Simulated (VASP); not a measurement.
# Sc (P6/mmm) in VASP: single point with PBEsol

Aim: the single point of Sc with PBEsol.

All numbers are computed with VASP 6.6.1; they aren't measurements. Logs are shortened: lines on timing, memory, paths and dates and some standing lists are left out, and cuts for length are marked.

### 1 The cell of the first run

The structure is hexagonal, space group P6/mmm (No. 191). The conventional cell has a = 5.044 Å, b = 5.044 Å, c = 3.195 Å, α = 90.00°, β = 90.00°, γ = 120.00°. Sc (site symmetry 6/mmm) has 14 Sc at 3.20 to 3.32 Å within 4.2 Å. Within 3.8 Å of Sc (site symmetry -6m2) lie 11 Sc at 2.91 to 3.32 Å.

This isn't the form of Sc at room conditions, which is hcp.

### 2 Single point, PBEsol

Input file INCAR:

```
SYSTEM = Sc
ALGO     = Fast           ! electronic algorithm
EDIFF    = 1E-7           ! SCF threshold, eV
ENCUT    = 520            ! plane-wave cutoff, eV
GGA      = PS             ! functional
ISIF     = 2              ! what is computed and relaxed
ISMEAR   = 0              ! smearing method
LASPH    = .True.         ! aspherical terms in the spheres
LCHARG   = .False.        ! write CHGCAR
LREAL    = .False.        ! projectors in reciprocal space
LWAVE    = .False.        ! write WAVECAR
NBANDS   = 24             ! bands
NELM     = 80             ! most SCF steps
PREC     = Accurate       ! precision mode
SIGMA    = 0.1            ! smearing width, eV
```

Input file KPOINTS:

```
k-points
0
Gamma
  12 12 14
  0 0 0
```

Input file POSCAR:

```
Sc
1.0
    5.0444771232      0.0000000000      0.0000000000
   -2.5222385616      4.3686453375      0.0000000000
    0.0000000000      0.0000000000      3.1953971760
Sc
3
Direct
    0.0000000000      0.0000000000      0.0000000000
    0.3333333333      0.6666666667      0.5000000000
    0.6666666667      0.3333333333      0.5000000000
```

Potentials or basis: VASP PAW PBE potentials, release 64 (Sc_sv).

On the command line:

```console
> cat potpaw_PBE.64/Sc_sv/POTCAR > POTCAR
> mpirun -np 1 vasp_std > vasp.out
```

OUTCAR:

```text
SYSTEM = Sc
   EDIFF = 1E-7
   ENCUT = 520
   GGA = PS
   ISIF = 2
   ISMEAR = 0
   LASPH = .True.
   LREAL = .False.
   NELM = 80
   PREC = Accurate

 ion  position               nearest neighbor table
   1  0.000  0.000  0.000-   2 3.32   3 3.32   2 3.32   3 3.32   2 3.32   2 3.32   3 3.32   3 3.32
                             3 3.32   3 3.32   2 3.32   2 3.32
   2  0.333  0.667  0.500-   3 2.91   3 2.91   3 2.91   1 3.32   1 3.32   1 3.32   1 3.32   1 3.32
                             1 3.32
   3  0.667  0.333  0.500-   2 2.91   2 2.91   2 2.91   1 3.32   1 3.32   1 3.32   1 3.32   1 3.32
                             1 3.32

  LATTYP: Found a hexagonal cell.
 ALAT       =     5.0444771232
 C/A-ratio  =     0.6334446758

  Lattice vectors:

 A1 = (   5.0444771232,   0.0000000000,   0.0000000000)
 A2 = (  -2.5222385616,   4.3686453375,   0.0000000000)
 A3 = (   0.0000000000,   0.0000000000,   3.1953971760)

Analysis of symmetry for initial positions (statically):
=====================================================================
 Subroutine PRICEL returns:
 Original cell was already a primitive cell.

 Routine SETGRP: Setting up the symmetry group for a
 hexagonal supercell.

 Subroutine GETGRP returns: Found 24 space group operations
 (whereof 24 operations were pure point group operations)
 out of a pool of 24 trial point group operations.

The static configuration has the point symmetry D_6h.

Analysis of symmetry for dynamics (positions and initial velocities):
=====================================================================
 Subroutine PRICEL returns:
 Original cell was already a primitive cell.

 Routine SETGRP: Setting up the symmetry group for a
 hexagonal supercell.

 Subroutine GETGRP returns: Found 24 space group operations
 (whereof 24 operations were pure point group operations)
 out of a pool of 24 trial point group operations.

The dynamic configuration has the point symmetry D_6h.

 Subroutine INISYM returns: Found 24 space group operations
 (whereof 24 operations are pure point group operations),
 and found     1 'primitive' translations

----------------------------------------------------------------------------------------

                                     Primitive cell

  volume of cell :      70.4187

[... 81 lines left out ...]
   PREC   = accura    normal or accurate (medium, high low for compatibility)
   ISTART =      0    job   : 0-new  1-cont  2-samecut
   ICHARG =      2    charge: 1-file 2-atom 10-const
   ISPIN  =      1    spin polarized calculation?
   LNONCOLLINEAR =      F non collinear calculations
   LSORBIT =      F    spin-orbit coupling
   LASPH  =      T    aspherical Exc in radial PAW
   ENCUT  =  520.0 eV  38.22 Ry    6.18 a.u.   9.38  9.38  5.94*2*pi/ulx,y,z
   NELM   =     80;   NELMIN=  2; NELMDL= -5     # of ELM steps
   EDIFF  = 0.1E-06   stopping-criterion for ELM
   LREAL  =      F    real-space projection
   EDIFFG = 0.1E-05   stopping-criterion for IOM
   NSW    =      0    number of steps for IOM
   IBRION =     -1    ionic relax: 0-MD 1-quasi-New 2-CG
   NFREE  =      0    steps in history (QN), initial steepest desc. (CG)
   ISIF   =      2    stress and relaxation
   ISYM   =      2    0-nonsym 1-usesym 2-fastsym
   POTIM  = 0.5000    time-step for ionic-motion
   TEBEG  =    0.0;   TEEND  =   0.0 temperature during run
   PSTRESS=    0.0 pullay stress
   NELECT =      33.0000    total number of electrons
   NUPDOWN=      -1.0000    fix difference up-down
   EMIN   =  10.00;   EMAX   =-10.00  energy-range for DOS
   EFERMI =   0.00;   METHOD = LEGACY
   ISMEAR =     0;   SIGMA  =   0.10  broadening in eV -4-tet -1-fermi 0-gaus
   EFERMI_NEDOS =   21; number of points for ismear=-14 and -15
   IALGO  =     68    algorithm
   IMIX   =      4    mixing-type and parameters
     AMIX     =   0.40;   BMIX     =  1.00
     AMIX_MAG =   1.60;   BMIX_MAG =  1.00
  volume/ion in A,a.u.               =      23.47       158.40
  Fermi-wavevector in a.u.,A,eV,Ry     =   1.271599  2.402974 22.000135  1.616964
  Thomas-Fermi vector in A             =   2.404523
   LORBIT       =      0    0 simple, 1 ext, 2 COOP (PROOUT), +10 PAW based schemes
   GGA     = PS    functional components
   LHFCALC =     F    Hartree Fock is set to
   AEXX    =    0.0000 exact exchange contribution
   IVDW    =     0    specifies the selected vdW correction
   LEPSILON=     F    determine dielectric tensor
   LRPA    =     F    only Hartree local field effects (RPA)
 non-spin polarized calculation
 RMM-DIIS sequential band-by-band and
 Gauss-broadening in eV      SIGMA  =   0.10
  energy-cutoff  :      520.00
  volume of cell :       70.42
 maximum number of plane-waves:      1944
 NGX is ok and might be reduce to    40
   NGX = 19   NGY = 19   NGZ = 11

 number of electron      33.0000007 magnetization

 Free energy of the ion-electron system (eV)
  ---------------------------------------------------
  ext. energy  EPLUGINS =         0.00000000
  ---------------------------------------------------
  free energy    TOTEN  =       -19.65764516 eV

  energy without entropy =      -19.62734820  energy(sigma->0) =      -19.64249668

 E-fermi :   3.7912     XC(G=0): -10.1870

 val. band max:        3.7841171000   @ k =   0.4167   0.1667   0.2143
 cond. band min:       3.7939412151   @ k =   0.4167   0.0000   0.3571
 fundamental gap:      0.0098241150
 Fermi energy:         3.7912323511

 k-point     1 :       0.0000    0.0000    0.0000
  band No.  band energies     occupation
      1     -45.2746      2.00000
      2     -45.1968      2.00000
      3     -45.1371      2.00000
      4     -24.1528      2.00000
      5     -24.1528      2.00000
      6     -24.0192      2.00000
[... 637 lines left out ...]
     23       5.9862      0.00000
     24       6.6293      0.00000

 [... further k-points ...]
[... 5 lines left out ...]
  --------------------------------------------------------------------------------------
  -------------------------------------------------------------------------------------
  Total        0.0020918      0.0020918     -0.0148372      0.0000000     -0.0000000      0.0000000
  in kB        0.0475931      0.0475931     -0.3375787      0.0000000     -0.0000000      0.0000000
  external PRESSURE =      -0.0807975 kB  Pullay stress =       0.0000000 kB

 VOLUME and BASIS-vectors are now :
 -----------------------------------------------------------------------------
  energy-cutoff  :      520.00
  volume of cell :       70.42
      direct lattice vectors                 reciprocal lattice vectors
     5.044477123  0.000000000  0.000000000     0.198236601  0.114451955  0.000000000
    -2.522238562  4.368645338  0.000000000     0.000000000  0.228903910  0.000000000
     0.000000000  0.000000000  3.195397176     0.000000000  0.000000000  0.312950142

 POSITION                                       TOTAL-FORCE (eV/Angst)
 -----------------------------------------------------------------------------------
      0.00000      0.00000      0.00000        -0.000000      0.000000      0.000000
     -0.00000      2.91243      1.59770         0.000000      0.000000     -0.000000
      2.52224      1.45622      1.59770        -0.000000      0.000000      0.000000
 -----------------------------------------------------------------------------------
    total drift:                               -0.000000      0.000000      0.000000

  FREE ENERGIE OF THE ION-ELECTRON SYSTEM (eV)
  ---------------------------------------------------
  free  energy   TOTEN  =       -19.6576451639 eV

  energy  without entropy=      -19.6273482011  energy(sigma->0) =      -19.64249668
```

OSZICAR:

```text
N       E                     dE             d eps       ncg     rms          rms(c)
DAV:   1     0.544270129209E+03    0.54427E+03   -0.14310E+04  7320   0.144E+03
DAV:   2     0.219600621065E+01   -0.54207E+03   -0.53318E+03  9560   0.642E+02
DAV:   3    -0.213273241343E+02   -0.23523E+02   -0.22568E+02 11824   0.176E+02
[... 13 lines left out ...]
RMM:  17    -0.196576450725E+02   -0.49277E-06   -0.65765E-06  9118   0.911E-03    0.847E-04
RMM:  18    -0.196576452426E+02   -0.17010E-06   -0.18633E-06  8674   0.581E-03    0.992E-04
RMM:  19    -0.196576453985E+02   -0.15583E-06   -0.80281E-07  7971   0.376E-03    0.140E-03
RMM:  20    -0.196576452149E+02    0.18355E-06   -0.24512E-07  7419   0.391E-03    0.710E-04
RMM:  21    -0.196576451639E+02    0.50994E-07   -0.14673E-07  7145   0.316E-03
   1 F= -.19657645E+02 E0= -.19642497E+02  d E =-.302970E-01
```

It took 3.2 min on 1 thread of Intel Xeon 6975P-C (Granite Rapids), shared host; peak memory 0.33 GiB.

What came out:

```yaml
Free_energy: -19.6576 eV
Pressure: 0.0 GPa
Band_gap_on_the_k_mesh: zero (an odd number of electrons rules out a gap without spin polarisation)
```

Levels at points of the mesh, in eV from the Fermi level:
```csv
k point,band 13,band 14,band 15,band 16,band 17,band 18,band 19,band 20
"(0.00, 0.00, 0.00)",-5.14,-0.82,0.01,0.01,0.03,0.03,0.77,1.72
"(0.50, 0.00, 0.00)",-3.05,-2.99,-1.62,0.48,0.63,0.68,0.90,1.06
"(0.00, 0.00, 0.50)",-1.88,-1.44,-0.90,-0.90,-0.55,-0.55,1.75,1.75
"(0.50, 0.00, 0.50)",-1.54,-1.29,-0.67,-0.25,-0.10,-0.07,0.93,1.35
```

Caveat: the PAW data sets were made with another functional, which shifts forces and pressure a little.
